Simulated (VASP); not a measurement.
# Ac3P4 (I-43d) in VASP: further runs

The runs below take Ac3P4 through single point, with PBE.

Everything below comes from runs of VASP 6.6.1. Logs are shortened: lines on timing, memory, paths and dates and some standing lists are left out, and cuts for length are marked.

### Step 1. The cell of the first run

Symmetry: I-43d, No. 220, cubic system. Conventional cell: a = 9.612 Å, b = 9.612 Å, c = 9.612 Å, α = 90.00°, β = 90.00°, γ = 90.00°. Ac (site symmetry -4) has 8 P at 3.33 Å and 8 Ac at 4.50 Å within 4.5 Å. Within 4.4 Å of P (site symmetry 3) lie 6 Ac at 3.33 Å and 5 P at 3.58 to 4.16 Å.

### Step 2. Single point, PBE

Input file INCAR:

```
SYSTEM = Ac3P4
PREC = Accurate ; ENCUT = 520
EDIFF = 1E-6 ; ISMEAR = 0
SIGMA = 0.05 ; LREAL = .FALSE.
LASPH = .TRUE. ; NELM = 100
ALGO = Normal ; ISIF = 2
LWAVE = .FALSE. ; LCHARG = .FALSE.
GGA = PE ; NBANDS = 66
```

Input file KPOINTS:

```
regular mesh
0
G
  4 4 4
  0 0 0
```

Input file POSCAR:

```
Ac3P4
1.0
   -4.8061653992      4.8061653992      4.8061653992
    4.8061653992     -4.8061653992      4.8061653992
    4.8061653992      4.8061653992     -4.8061653992
Ac P
6 8
Direct
    0.2500000000      0.6250000000      0.3750000000
    0.7500000000      0.8750000000      0.1250000000
    0.3750000000      0.2500000000      0.6250000000
    0.1250000000      0.7500000000      0.8750000000
    0.6250000000      0.3750000000      0.2500000000
    0.8750000000      0.1250000000      0.7500000000
    0.1666666667      0.1666666667      0.1666666667
    0.5000000000      0.0000000000      0.3333333333
    0.0000000000      0.3333333333      0.5000000000
    0.3333333333      0.5000000000      0.0000000000
    0.6666666667      0.6666666667      0.6666666667
    0.5000000000      0.0000000000      0.8333333333
    0.8333333333      0.5000000000      0.0000000000
    0.0000000000      0.8333333333      0.5000000000
```

Potentials or basis: VASP PAW PBE potentials, release 64 (Ac, P).

The run is started by

```console
cat potpaw_PBE.64/Ac/POTCAR potpaw_PBE.64/P/POTCAR > POTCAR
mpirun -np 1 vasp_std > vasp.out
```

OUTCAR:

```text
SYSTEM = Ac3P4
   PREC = Accurate
   ENCUT = 520
   EDIFF = 1E-6
   ISMEAR = 0
   LREAL = .FALSE.
   LASPH = .TRUE.
   NELM = 100
   ISIF = 2
   GGA = PE

 ion  position               nearest neighbor table
   1  0.250  0.625  0.375-
   2  0.750  0.875  0.125-
   3  0.375  0.250  0.625-
   4  0.125  0.750  0.875-
   5  0.625  0.375  0.250-
   6  0.875  0.125  0.750-
   7  0.167  0.167  0.167-
   8  0.500  0.000  0.333-
   9  0.000  0.333  0.500-
  10  0.333  0.500  0.000-
  11  0.667  0.667  0.667-
  12  0.500  0.000  0.833-
  13  0.833  0.500  0.000-
  14  0.000  0.833  0.500-

  LATTYP: Found a body centered cubic cell.
 ALAT       =     9.6123307984

  Lattice vectors:

 A1 = (  -4.8061653992,   4.8061653992,   4.8061653992)
 A2 = (   4.8061653992,  -4.8061653992,   4.8061653992)
 A3 = (   4.8061653992,   4.8061653992,  -4.8061653992)

Analysis of symmetry for initial positions (statically):
=====================================================================
 Subroutine PRICEL returns:
 Original cell was already a primitive cell.

 Routine SETGRP: Setting up the symmetry group for a
 body centered cubic supercell.

 Subroutine GETGRP returns: Found 24 space group operations
 (whereof  3 operations were pure point group operations)
 out of a pool of 48 trial point group operations.

The static configuration has the point symmetry C_3 .
 The point group associated with its full space group is T_d .

Analysis of symmetry for dynamics (positions and initial velocities):
=====================================================================
 Subroutine PRICEL returns:
 Original cell was already a primitive cell.

 Routine SETGRP: Setting up the symmetry group for a
 body centered cubic supercell.

 Subroutine GETGRP returns: Found 24 space group operations
 (whereof  3 operations were pure point group operations)
 out of a pool of 48 trial point group operations.

The dynamic configuration has the point symmetry C_3 .
 The point group associated with its full space group is T_d .
[... 106 lines left out ...]
   EDIFF  = 0.1E-05   stopping-criterion for ELM
   LREAL  =      F    real-space projection
   EDIFFG = 0.1E-04   stopping-criterion for IOM
   NSW    =      0    number of steps for IOM
   IBRION =     -1    ionic relax: 0-MD 1-quasi-New 2-CG
   NFREE  =      0    steps in history (QN), initial steepest desc. (CG)
   ISIF   =      2    stress and relaxation
   ISYM   =      2    0-nonsym 1-usesym 2-fastsym
   POTIM  = 0.5000    time-step for ionic-motion
   TEBEG  =    0.0;   TEEND  =   0.0 temperature during run
   PSTRESS=    0.0 pullay stress
   NELECT =     106.0000    total number of electrons
   NUPDOWN=      -1.0000    fix difference up-down
   EMIN   =  10.00;   EMAX   =-10.00  energy-range for DOS
[... 5 lines left out ...]
     AMIX     =   0.40;   BMIX     =  1.00
     AMIX_MAG =   1.60;   BMIX_MAG =  1.00
  volume/ion in A,a.u.               =      31.72       214.05
  Fermi-wavevector in a.u.,A,eV,Ry     =   1.015527  1.919067 14.031617  1.031295
  Thomas-Fermi vector in A             =   2.148818
   LORBIT       =      0    0 simple, 1 ext, 2 COOP (PROOUT), +10 PAW based schemes
   GGA     = PE    functional components
   LHFCALC =     F    Hartree Fock is set to
   AEXX    =    0.0000 exact exchange contribution
   IVDW    =     0    specifies the selected vdW correction
   LEPSILON=     F    determine dielectric tensor
   LRPA    =     F    only Hartree local field effects (RPA)
 non-spin polarized calculation
 Gauss-broadening in eV      SIGMA  =   0.05
  energy-cutoff  :      520.00
  volume of cell :      444.07
 maximum number of plane-waves:     11993
 NGX is ok and might be reduce to    64
   NGX = 31   NGY = 31   NGZ = 31

 number of electron     105.9999995 magnetization

 Free energy of the ion-electron system (eV)
  ---------------------------------------------------
  ext. energy  EPLUGINS =         0.00000000
  ---------------------------------------------------
  free energy    TOTEN  =       -80.33273092 eV

  energy without entropy =      -80.31396109  energy(sigma->0) =      -80.32334600

 E-fermi :   4.6009     XC(G=0):  -9.3466

 val. band max:        4.5743839177   @ k =   0.2500   0.0000   0.0000
 cond. band min:       4.6436096390   @ k =   0.2500   0.2500   0.2500
 fundamental gap:      0.0692257214
 Fermi energy:         4.6008671439

 k-point     1 :       0.0000    0.0000    0.0000
  band No.  band energies     occupation
      1     -30.0659      2.00000
      2     -30.0520      2.00000
      3     -30.0520      2.00000
      4     -30.0520      2.00000
      5     -30.0466      2.00000
      6     -30.0466      2.00000
[... 533 lines left out ...]
     64       8.3055      0.00000
     65       8.6463      0.00000
 [bands above 65 left out]

------------------------ aborting loop because EDIFF is reached ----------------------------------------

  FORCE on cell =-STRESS in cart. coord.  units (eV):
  Direction    XX          YY          ZZ          XY          YZ          ZX
  --------------------------------------------------------------------------------------
  -------------------------------------------------------------------------------------
  Total      -20.3350018    -20.3350018    -20.3350018      0.0000000      0.0000000      0.0000000
  in kB      -73.3666467    -73.3666467    -73.3666467      0.0000000      0.0000000      0.0000000
  external PRESSURE =     -73.3666467 kB  Pullay stress =       0.0000000 kB

 VOLUME and BASIS-vectors are now :
 -----------------------------------------------------------------------------
  energy-cutoff  :      520.00
  volume of cell :      444.07
      direct lattice vectors                 reciprocal lattice vectors
    -4.806165399  4.806165399  4.806165399     0.000000000  0.104033041  0.104033041
     4.806165399 -4.806165399  4.806165399     0.104033041  0.000000000  0.104033041
     4.806165399  4.806165399 -4.806165399     0.104033041  0.104033041  0.000000000

 POSITION                                       TOTAL-FORCE (eV/Angst)
 -----------------------------------------------------------------------------------
      3.60462     -0.00000      2.40308        -0.000000      0.000000      0.000000
      1.20154     -0.00000      7.20925        -0.000000      0.000000      0.000000
      2.40308      3.60462      0.00000        -0.000000      0.000000      0.000000
      7.20925      1.20154     -0.00000        -0.000000      0.000000      0.000000
     -0.00000      2.40308      3.60462        -0.000000      0.000000      0.000000
     -0.00000      7.20925      1.20154        -0.000000      0.000000      0.000000
      0.80103      0.80103      0.80103        -0.053051     -0.053051     -0.053051
     -0.80103      4.00514      0.80103         0.053051      0.053051     -0.053051
      4.00514      0.80103     -0.80103         0.053051     -0.053051      0.053051
      0.80103     -0.80103      4.00514        -0.053051      0.053051      0.053051
      3.20411      3.20411      3.20411        -0.053051     -0.053051     -0.053051
      1.60206      6.40822     -1.60206         0.053051      0.053051     -0.053051
     -1.60206      1.60206      6.40822        -0.053051      0.053051      0.053051
      6.40822     -1.60206      1.60206         0.053051     -0.053051      0.053051
 -----------------------------------------------------------------------------------
    total drift:                                0.000000      0.000000      0.000000

  FREE ENERGIE OF THE ION-ELECTRON SYSTEM (eV)
  ---------------------------------------------------
  free  energy   TOTEN  =       -80.3327309246 eV

  energy  without entropy=      -80.3139610850  energy(sigma->0) =      -80.32334600
```

stdout:

```text
POSCAR found type information on POSCAR AcP
 POSCAR found :  2 types and      14 ions
 scaLAPACK will be used
 LDA part: xc-table for (Slater+PW92), standard interpolation
 POSCAR, INCAR and KPOINTS ok, starting setup
 FFT: planning ... GRIDC
 FFT: planning ... GRID_SOFT
 FFT: planning ... GRID
 WAVECAR not read
 entering main loop
```

Wall time 4.4 min (1 thread of Intel Xeon 6975P-C (Granite Rapids), shared host); peak memory 0.66 GiB.

Results:

* Free energy: -80.3327 eV
* Pressure: -7.3 GPa
* Band gap on the k mesh: zero (bands 53 and 54 overlap by 0.80 eV)

Caveat: the cell stands under tension; spin-orbit coupling is left out, which moves the levels of the heavy elements.

### Step 3. Single point, PBE

This run uses another cell than the first one, of 27.39 Å³/atom.

Input file INCAR:

```
PREC = Accurate ; ENCUT = 520
EDIFF = 1E-7 ; ISMEAR = 0
SIGMA = 0.05 ; LREAL = F
LASPH = T ; NELM = 100
ALGO = Normal ; ISIF = 2
LWAVE = F ; LCHARG = F
GGA = PE ; NBANDS = 66
```

Input file KPOINTS:

```
Automatic mesh
0
Gamma
  4 4 4
```

Input file POSCAR:

```
Ac3P4
1.0
   -4.5767343342      4.5767343342      4.5767343342
    4.5767343342     -4.5767343342      4.5767343342
    4.5767343342      4.5767343342     -4.5767343342
Ac P
6 8
Direct
    0.2500000000      0.6250000000      0.3750000000
    0.7500000000      0.8750000000      0.1250000000
    0.3750000000      0.2500000000      0.6250000000
    0.1250000000      0.7500000000      0.8750000000
    0.6250000000      0.3750000000      0.2500000000
    0.8750000000      0.1250000000      0.7500000000
    0.1631181594      0.1631181594      0.1631181594
    0.5000000000      0.0000000000      0.3368818406
    0.0000000000      0.3368818406      0.5000000000
    0.3368818406      0.5000000000      0.0000000000
    0.6631181594      0.6631181594      0.6631181594
    0.5000000000      0.0000000000      0.8368818406
    0.8368818406      0.5000000000      0.0000000000
    0.0000000000      0.8368818406      0.5000000000
```

Potentials or basis: VASP PAW PBE potentials, release 64 (Ac, P).

The run is started by

```console
cat potpaw_PBE.64/Ac/POTCAR potpaw_PBE.64/P/POTCAR > POTCAR
mpirun -np 1 vasp_std > vasp.out
```

It took 4.1 min on 1 thread of Intel Xeon 6975P-C (Granite Rapids), shared host; peak memory 0.57 GiB.

It converged, with:

| Property | Result |
| --- | --- |
| Free energy | -81.9265 eV |
| Pressure | -0.1 GPa |
| Largest force | 0.011 eV/Å |
| Band gap on the k mesh | zero (bands 53 and 54 overlap by 0.99 eV) |

Forces in eV/Å, atoms in the order of the input:
```
Ac   0.000  0.000  0.000
Ac   0.000  0.000  0.000
Ac   0.000  0.000  0.000
Ac   0.000  0.000  0.000
Ac   0.000  0.000  0.000
Ac   0.000  0.000  0.000
P    0.006  0.006  0.006
P   -0.006 -0.006  0.006
P   -0.006  0.006 -0.006
P    0.006 -0.006 -0.006
P    0.006  0.006  0.006
P   -0.006 -0.006  0.006
P    0.006 -0.006 -0.006
P   -0.006  0.006 -0.006
```

Levels at points of the mesh, in eV from the Fermi level:
```tsv
k point	band 49	band 50	band 51	band 52	band 53	band 54	band 55	band 56
(0.00, 0.00, 0.00)	-0.25	-0.25	0.10	0.10	0.10	0.47	0.47	0.47
(0.50, 0.00, 0.00)	-0.54	-0.54	-0.27	-0.27	-0.24	-0.24	0.45	0.45
(0.50, 0.50, 0.50)	-0.52	-0.52	-0.33	-0.33	0.61	0.61	0.61	0.61
```

Caveat: spin-orbit coupling is left out, which moves the levels of the heavy elements.

The gap in the log of VASP goes by the Fermi energy; the results here count the filled bands.